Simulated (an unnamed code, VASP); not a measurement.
Al2GaP3 in VASP and in the unnamed code

Contents of POSCAR:

```
Al2GaP3
1.0
   -1.9346277628      1.9346277628      8.2009602491
    1.9346277628     -1.9346277628      8.2009602491
    1.9346277628      1.9346277628     -8.2009602491
Al P Ga
2 3 1
Direct
    0.8335565891      0.8335565891      0.0000000000
    0.1664434109      0.1664434109      0.0000000000
    0.2500000000      0.7500000000      0.5000000000
    0.5832411641      0.0832411641      0.5000000000
    0.9167588359      0.4167588359      0.5000000000
    0.5000000000      0.5000000000      0.0000000000
```

INCAR.step1

```
PREC = Accurate
ENCUT = 520
EDIFF = 1E-5
ISMEAR = 0
SIGMA = 0.01
LREAL = F
LASPH = T
NELM = 80
ALGO = Normal
ISIF = 2
LWAVE = T
LCHARG = F
NBANDS = 26
GGA = PE
KPAR = 4
```

File INCAR.step2:

```
PREC = Accurate
ENCUT = 520
EDIFF = 1E-6
ISMEAR = 0
SIGMA = 0.01
LREAL = F
LASPH = T
NELM = 80
ALGO = Normal
ISIF = 2
LWAVE = F
LCHARG = F
GGA = PE
LHFCALC = T
HFSCREEN = 0.2079
PRECFOCK = Fast
NBANDS = 26
ISTART = 1
KPAR = 4
```

The input KPOINTS:

```
Automatic mesh
0
Gamma
  4 4 4
```

Input for the unnamed code:

```yaml
crystal:
  lattice:
    - [-1.9346277628, 1.9346277628, 8.2009602491]
    - [1.9346277628, -1.9346277628, 8.2009602491]
    - [1.9346277628, 1.9346277628, -8.2009602491]
  atoms:
    - { symbol: Al, position: [0.8335565891, 0.8335565891, 0.0] }
    - { symbol: P, position: [0.25, 0.75, 0.5] }
    - { symbol: Al, position: [0.1664434109, 0.1664434109, 0.0] }
    - { symbol: P, position: [0.5832411641, 0.0832411641, 0.5] }
    - { symbol: Ga, position: [0.5, 0.5, 0.0] }
    - { symbol: P, position: [0.9167588359, 0.4167588359, 0.5] }
kpoints:
  mp_grid: { grid: [4, 4, 4] }
hamiltonian:
  xc: hse06
scf:
  occupations: { method: fixed }
  n_extra_bands: 5
output:
  forces: true
  stress: true
  eigenvalues: true
```

Alike in both runs: task single point; functional HSE06; k mesh 4 × 4 × 4; no spin polarisation.

|  | VASP | unnamed code |
| --- | --- | --- |
| version | VASP 6.6.1 | unnamed code |
| potentials or method | VASP PAW PBE potentials, release 64 (Al, P, Ga_d) | plane waves, PAW |
| plane-wave cutoff (eV) | 520 | 420 |
| occupations | gaussian, width 0.01 eV | fixed |
| valence electrons in the cell | 34 | 34 |

|  | VASP | unnamed code | unnamed code less VASP |
| --- | --- | --- | --- |
| gap on the k mesh at the Fermi level (eV) | 2.28 | 2.27 | -0.003 |
| pressure (GPa) | 0.0 | 0.2 | +0.22 |
| rms of the force components (eV/Å) | 0.020 | 0.019 | -0.0007 |

The unnamed code's warnings: stress exchange threshold loose, stress scf threshold loose.

Time and hardware:

|  | VASP | unnamed code |
| --- | --- | --- |
| wall time | not given | 31 s |
| run on | 4 cores (one MPI rank each) | 4 threads |
| processor | Intel Xeon Platinum 8259CL (Skylake/Cascade Lake) | Arm Neoverse V1 |
| launch command | `mpirun -np 4 vasp_std > vasp.out` | `dft run input.yaml --threads 4 --pin off --max-ram 4608MiB --backend cpu --events-out ev --progress --plain --runs-dir out` |

Each run was timed once on a host shared with other jobs, which can slow it. A time includes anything else that the run computed. The unnamed code was a development build.
